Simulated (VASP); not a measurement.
# GdFe2B2 (P1) in VASP: single point with PBE

Aim: the single point of GdFe2B2 with PBE.

All numbers are computed with VASP 6.6.1; they aren't measurements. Logs are shortened: lines on timing, memory, paths and dates and some standing lists are left out, and cuts for length are marked.

**1. The cell of the first run**

The typed cell holds 5 atoms: a = 3.558 Å, b = 3.631 Å, c = 5.395 Å, α = 68.59°, β = 69.66°, γ = 89.09°.

**2. Single point, PBE, collinear spin, ferromagnetic start**

File INCAR:

```
PREC = Accurate
ENCUT = 520
EDIFF = 1E-6
ISMEAR = -1
SIGMA = 0.1
LREAL = False
LASPH = True
NELM = 150
ALGO = Normal
ISIF = 2
LWAVE = False
LCHARG = False
ISPIN = 2
MAGMOM = 4 4 0 0 7
LORBIT = 11
LMAXMIX = 6
GGA = PE
NBANDS = 32
```

File KPOINTS:

```
Automatic mesh
0
Gamma
  5 5 4
  0 0 0.5
```

File POSCAR:

```
GdFe2B2
1.0
    0.0282620000      3.5579050000     -0.0252870000
    3.6308160000      0.0282620000     -0.0479290000
    1.8935720000      1.8268670000     -4.7101280000
Fe B Gd
2 2 1
Direct
    0.7049320000      0.2489540000      0.5530350000
    0.2436270000      0.7165300000      0.5068210000
    0.3238290000      0.2997010000      0.3119410000
    0.6139480000      0.6510550000      0.7475750000
    0.9239140000      0.9660420000      0.0331390000
```

Potentials or basis: VASP PAW PBE potentials, release 64 (Fe, B, Gd).

Command:

```sh
$ cat potpaw_PBE.64/Fe/POTCAR potpaw_PBE.64/B/POTCAR potpaw_PBE.64/Gd/POTCAR > POTCAR
$ mpirun -np 1 vasp_std > vasp.out
```

OUTCAR:

```text
PREC = Accurate
   ENCUT = 520
   EDIFF = 1E-6
   ISMEAR = -1
   LREAL = False
   LASPH = True
   NELM = 150
   ISIF = 2
   ISPIN = 2
   LORBIT = 11
   GGA = PE

 ion  position               nearest neighbor table
   1  0.705  0.249  0.553-   4 2.01   4 2.05   3 2.10   3 2.15   2 2.35   2 2.47   2 2.69   2 2.72
                             5 2.79   5 2.91   5 2.94   5 3.18
   2  0.244  0.717  0.507-   3 1.96   3 2.10   4 2.11   4 2.13   1 2.35   1 2.47   1 2.69   5 2.70
                             1 2.72   5 2.99   5 3.00   5 3.13
   3  0.324  0.300  0.312-   2 1.96   2 2.10   1 2.10   1 2.15   5 2.70   5 2.82
   4  0.614  0.651  0.748-   1 2.01   1 2.05   2 2.11   2 2.13   5 2.72   5 2.84
   5  0.924  0.966  0.033-   2 2.70   3 2.70   4 2.72   1 2.79   3 2.82   4 2.84   1 2.91   1 2.94
                             2 2.99   2 3.00   2 3.13   1 3.18

  LATTYP: Found a triclinic cell.
 ALAT       =     3.6312423157
 B/A-ratio  =     1.3889293978
 C/A-ratio  =     1.4497306813
 COS(alpha) =     0.0017189981
 COS(beta)  =     0.3263075517
 COS(gamma) =     0.7088194441

  Lattice vectors:

 A1 = (  -3.6308160000,  -0.0282620000,   0.0479290000)
 A2 = (  -3.6025540000,   3.5296430000,   0.0226420000)
 A3 = (  -1.7655060000,  -1.7593000000,  -4.6369120000)

Analysis of symmetry for initial positions (statically):
=====================================================================
 Subroutine PRICEL returns:
 Original cell was already a primitive cell.

 Routine SETGRP: Setting up the symmetry group for a
 triclinic supercell.

 Subroutine GETGRP returns: Found  1 space group operations
 (whereof  1 operations were pure point group operations)
 out of a pool of  2 trial point group operations.

The static configuration has the point symmetry C_1 .

Analysis of symmetry for dynamics (positions and initial velocities):
=====================================================================
 Subroutine PRICEL returns:
 Original cell was already a primitive cell.

 Routine SETGRP: Setting up the symmetry group for a
 triclinic supercell.

 Subroutine GETGRP returns: Found  1 space group operations
 (whereof  1 operations were pure point group operations)
 out of a pool of  2 trial point group operations.

The dynamic configuration has the point symmetry C_1 .

Analysis of structural, dynamic, and magnetic symmetry:
=====================================================================
 Subroutine PRICEL returns:
 Original cell was already a primitive cell.

 Routine SETGRP: Setting up the symmetry group for a
 triclinic supercell.

 Subroutine GETGRP returns: Found  1 space group operations
 (whereof  1 operations were pure point group operations)
 out of a pool of  2 trial point group operations.

The overall configuration has the point symmetry C_1 .

 Subroutine INISYM returns: Found  1 space group operations
 (whereof  1 operations are pure point group operations),
 and found     1 'primitive' translations

----------------------------------------------------------------------------------------

                                     Primitive cell

  volume of cell :      60.3553

  direct lattice vectors                    reciprocal lattice vectors
     0.028262000  3.557905000 -0.025287000    -0.000754825  0.281845057  0.109012774
     3.630816000  0.028262000 -0.047929000     0.276893397 -0.001412218  0.110769314
     1.893572000  1.826867000 -4.710128000    -0.002813541 -0.001498755 -0.214020865

  length of vectors
     3.558107104  3.631242316  5.395216746     0.302193632  0.298231099  0.214044605

  position of ions in fractional coordinates (direct lattice)
     0.704932000  0.248954000  0.553035000
     0.243627000  0.716530000  0.506821000
     0.323829000  0.299701000  0.311941000
     0.613948000  0.651055000  0.747575000
     0.923914000  0.966042000  0.033139000

  ion indices of the primitive-cell ions
   primitive index   ion index
                 1           1
                 2           2
                 3           3
                 4           4
                 5           5

----------------------------------------------------------------------------------------

 KPOINTS: Automatic mesh

Automatic generation of k-mesh.
 Grid dimensions read from file:
 generate k-points for:    5    5    4

 Generating k-lattice:

  Cartesian coordinates                     Fractional coordinates (reciprocal lattice)
    -0.000150965  0.056369011  0.021802555     0.200000000  0.000000000  0.000000000
     0.055378679 -0.000282444  0.022153863    -0.000000000  0.200000000 -0.000000000
    -0.000703385 -0.000374689 -0.053505216    -0.000000000 -0.000000000  0.250000000

  Length of vectors
     0.060438726  0.059646220  0.053511151

  Shift w.r.t. Gamma in fractional coordinates (k-lattice)
     0.000000000  0.000000000  0.500000000

 Subroutine IBZKPT returns following result:
 ===========================================

 Found     50 irreducible k-points:

 Following reciprocal coordinates:
            Coordinates               Weight
  0.000000  0.000000  0.125000      2.000000
  0.200000  0.000000  0.125000      2.000000
  0.400000  0.000000  0.125000      2.000000
 -0.400000 -0.000000  0.125000      2.000000
 -0.200000  0.000000  0.125000      2.000000
 -0.000000  0.200000  0.125000      2.000000
[... 16 lines left out ...]
  0.400000 -0.200000  0.125000      2.000000
 -0.400000 -0.200000  0.125000      2.000000
 [... further k-points ...]
   k-points           NKPTS =     50   k-points in BZ     NKDIM =     50   number of bands    NBANDS=     32
   number of dos      NEDOS =    301   number of ions     NIONS =      5
   total plane-waves  NPLWV =  31360
   dimension x,y,z NGX =    28 NGY =   28 NGZ =   40
   dimension x,y,z NGXF=    56 NGYF=   56 NGZF=   80
   ions per type =               2   2   1
   NGX,Y,Z   is equivalent  to a cutoff of  13.08, 12.82, 12.33 a.u.
   NGXF,Y,Z  is equivalent  to a cutoff of  26.16, 25.64, 24.65 a.u.
 SYSTEM =  unknown system
   PREC   = accura    normal or accurate (medium, high low for compatibility)
   ISTART =      0    job   : 0-new  1-cont  2-samecut
   ICHARG =      2    charge: 1-file 2-atom 10-const
   ISPIN  =      2    spin polarized calculation?
   LNONCOLLINEAR =      F non collinear calculations
   LSORBIT =      F    spin-orbit coupling
   LASPH  =      T    aspherical Exc in radial PAW
   ENCUT  =  520.0 eV  38.22 Ry    6.18 a.u.   6.62  6.75 10.03*2*pi/ulx,y,z
   NELM   =    150;   NELMIN=  2; NELMDL= -5     # of ELM steps
   EDIFF  = 0.1E-05   stopping-criterion for ELM
   LREAL  =      F    real-space projection
   EDIFFG = 0.1E-04   stopping-criterion for IOM
   NSW    =      0    number of steps for IOM
   IBRION =     -1    ionic relax: 0-MD 1-quasi-New 2-CG
   NFREE  =      0    steps in history (QN), initial steepest desc. (CG)
   ISIF   =      2    stress and relaxation
   ISYM   =      2    0-nonsym 1-usesym 2-fastsym
   POTIM  = 0.5000    time-step for ionic-motion
   TEBEG  =    0.0;   TEEND  =   0.0 temperature during run
   PSTRESS=    0.0 pullay stress
   NELECT =      40.0000    total number of electrons
   NUPDOWN=      -1.0000    fix difference up-down
   EMIN   =  10.00;   EMAX   =-10.00  energy-range for DOS
   EFERMI =   0.00;   METHOD = LEGACY
   ISMEAR =    -1;   SIGMA  =   0.10  broadening in eV -4-tet -1-fermi 0-gaus
   EFERMI_NEDOS =   21; number of points for ismear=-14 and -15
   IALGO  =     38    algorithm
   IMIX   =      4    mixing-type and parameters
     AMIX     =   0.40;   BMIX     =  1.00
     AMIX_MAG =   1.60;   BMIX_MAG =  1.00
  volume/ion in A,a.u.               =      12.07        81.46
  Fermi-wavevector in a.u.,A,eV,Ry     =   1.427325  2.697254 27.718570  2.037257
  Thomas-Fermi vector in A             =   2.547507
   LORBIT       =     11    0 simple, 1 ext, 2 COOP (PROOUT), +10 PAW based schemes
   GGA     = PE    functional components
   LHFCALC =     F    Hartree Fock is set to
   AEXX    =    0.0000 exact exchange contribution
   IVDW    =     0    specifies the selected vdW correction
   LEPSILON=     F    determine dielectric tensor
   LRPA    =     F    only Hartree local field effects (RPA)
 spin polarized calculation
  energy-cutoff  :      520.00
  volume of cell :       60.36
 maximum number of plane-waves:      1643
   NGX = 13   NGY = 13   NGZ = 19

 number of electron      39.9999997 magnetization      11.2525462

 number of electron      39.9999995 magnetization       8.5410852

 Free energy of the ion-electron system (eV)
  ---------------------------------------------------
  ext. energy  EPLUGINS =         0.00000000
  ---------------------------------------------------
  free energy    TOTEN  =       -43.08487503 eV

  energy without entropy =      -42.94534890  energy(sigma->0) =      -43.01511196

 E-fermi :   5.2551     XC(G=0): -12.2664

 val. band max:        5.2544606119   @ k =  -0.2000   0.4000   0.1250
 cond. band min:       5.2672021504   @ k =   0.0000   0.0000   0.1250
 fundamental gap:      0.0127415385
 Fermi energy:         5.2550623808

 spin component 1

 k-point     1 :       0.0000    0.0000    0.1250
  band No.  band energies     occupation
      1     -38.9234      1.00000
      2     -16.4245      1.00000
      3     -16.2466      1.00000
      4     -16.1872      1.00000
      5      -4.4917      1.00000
      6      -1.2848      1.00000
[... 24 lines left out ...]
     31      10.9987      0.00000
     32      12.0028      0.00000

 k-point     2 :       0.2000    0.0000    0.1250
  band No.  band energies     occupation
      1     -38.9144      1.00000
      2     -16.4002      1.00000
      3     -16.3633      1.00000
      4     -16.2279      1.00000
      5      -4.1073      1.00000
      6      -1.1016      1.00000
[... 24 lines left out ...]
     31      11.3647      0.00000
     32      11.8688      0.00000
[... 733 lines left out ...]
     31      11.1255      0.00000
     32      11.2861      0.00000

 k-point    24 :      -0.4000   -0.2000    0.1250
  band No.  band energies     occupation
      1     -38.8919      1.00000
      2     -16.6091      1.00000
      3     -16.3738      1.00000
      4     -16.3302      1.00000
      5      -2.1016      1.00000
      6      -1.8037      1.00000
[... 24 lines left out ...]
     31      10.5854      0.00000
     32      11.6058      0.00000

 [... further k-points ...]

 spin component 2

 k-point     1 :       0.0000    0.0000    0.1250
  band No.  band energies     occupation
      1     -35.8193      1.00000
      2     -14.3239      1.00000
      3     -14.0584      1.00000
      4     -14.0001      1.00000
      5      -4.4038      1.00000
      6      -1.0737      1.00000
[... 24 lines left out ...]
     31      11.7153      0.00000
     32      12.3895      0.00000

 k-point     2 :       0.2000    0.0000    0.1250
  band No.  band energies     occupation
      1     -35.8075      1.00000
      2     -14.2886      1.00000
      3     -14.2293      1.00000
      4     -14.0336      1.00000
      5      -4.0114      1.00000
      6      -0.9031      1.00000
[... 24 lines left out ...]
     31      12.0588      0.00000
     32      12.4517      0.00000
[... 733 lines left out ...]
     31      11.9463      0.00000
     32      12.0598      0.00000

 k-point    24 :      -0.4000   -0.2000    0.1250
  band No.  band energies     occupation
      1     -35.7783      1.00000
      2     -14.5367      1.00000
      3     -14.2535      1.00000
      4     -14.1650      1.00000
      5      -2.0145      1.00000
      6      -1.6978      1.00000
[... 24 lines left out ...]
     31      11.4912      0.00000
     32      12.2863      0.00000

 [... further k-points ...]
[... 5 lines left out ...]
  --------------------------------------------------------------------------------------
  -------------------------------------------------------------------------------------
  Total       -0.2980674     -0.5779253      2.0616828     -0.6185889      0.4431858      1.5795897
  in kB       -7.9124209    -15.3414580     54.7289108    -16.4209042     11.7646992     41.9313901
  external PRESSURE =      10.4916773 kB  Pullay stress =       0.0000000 kB

 VOLUME and BASIS-vectors are now :
 -----------------------------------------------------------------------------
  energy-cutoff  :      520.00
  volume of cell :       60.36
      direct lattice vectors                 reciprocal lattice vectors
     0.028262000  3.557905000 -0.025287000    -0.000754825  0.281845057  0.109012774
     3.630816000  0.028262000 -0.047929000     0.276893397 -0.001412218  0.110769314
     1.893572000  1.826867000 -4.710128000    -0.002813541 -0.001498755 -0.214020865

 POSITION                                       TOTAL-FORCE (eV/Angst)
 -----------------------------------------------------------------------------------
      1.97104      3.52544     -2.63462        -1.309741      0.113309      1.205838
      3.56818      1.81295     -2.42769         0.699349     -0.811426     -1.459845
      1.68799      1.73050     -1.49184         1.085496     -0.188914     -0.513696
      3.79680      3.56849     -3.56790        -0.635873     -0.159891      0.534169
      3.59638      3.37504     -0.22575         0.160769      1.046921      0.233534
 -----------------------------------------------------------------------------------
    total drift:                                0.000088     -0.001223     -0.000078

  FREE ENERGIE OF THE ION-ELECTRON SYSTEM (eV)
  ---------------------------------------------------
  free  energy   TOTEN  =       -43.0848750276 eV

  energy  without entropy=      -42.9453488962  energy(sigma->0) =      -43.01511196

 total charge

# of ion       s       p       d       f       tot
--------------------------------------------------
    1        0.519   0.661   6.419   0.000   7.598
    2        0.521   0.664   6.434   0.000   7.620
    3        0.722   1.060   0.000   0.000   1.782
    4        0.721   1.058   0.000   0.000   1.779
    5        2.045   5.637   0.589   7.003  15.274
--------------------------------------------------
tot          4.528   9.080  13.443   7.003  34.053

 magnetization (x)

# of ion       s       p       d       f       tot
--------------------------------------------------
    1        0.001   0.009   0.858   0.000   0.868
    2        0.000   0.007   0.774   0.000   0.781
    3       -0.013  -0.054   0.000   0.000  -0.067
    4       -0.013  -0.053   0.000   0.000  -0.065
    5       -0.003  -0.078   0.069   6.785   6.773
--------------------------------------------------
tot         -0.027  -0.169   1.701   6.785   8.291
```

It took 6.8 min on 1 thread of AMD EPYC 9R45 (Zen 5), shared host; peak memory 0.3 GiB.

Results:

- Free energy: -43.0849 eV
- Pressure: 1.0 GPa
- Largest force: 1.811 eV/Å
- Net moment: 8.54 μB per cell
- Site moments: Fe +0.87, +0.78; B -0.07; Gd +6.77 μB
- Valence electrons inside the program's atomic spheres: Fe 7.60, 7.62; B 1.78; Gd 15.27

Forces in eV/Å, atoms in the order of the input:
```
Fe  -1.310  0.113  1.206
Fe   0.699 -0.811 -1.460
B    1.085 -0.189 -0.514
B   -0.636 -0.160  0.534
Gd   0.161  1.047  0.234
```

Stress tensor (GPa, compression positive):
```
-0.79 -1.64  4.19
-1.64 -1.53  1.18
 4.19  1.18  5.47
```

Levels at points of the mesh, in eV from the Fermi level:
Spin up:
```tsv
k point	band 21	band 22	band 23	band 24	band 25	band 26	band 27	band 28
(0.00, 0.00, 0.12)	-1.04	-0.75	-0.31	-0.08	0.29	0.63	0.72	4.05
```
Spin down:
```tsv
k point	band 14	band 15	band 16	band 17	band 18	band 19
(0.00, 0.00, 0.12)	-0.69	0.01	0.39	0.54	1.00	1.09
```

Caveat: the k points lie up to 0.38 Å⁻¹ apart; spin-orbit coupling is left out, which moves the levels of the heavy elements; without U or exact exchange the f levels are misplaced, which can close gaps and shift moments and volumes; forces of over 1 eV/Å act on the atoms, so gaps and moduli don't describe the material at rest.
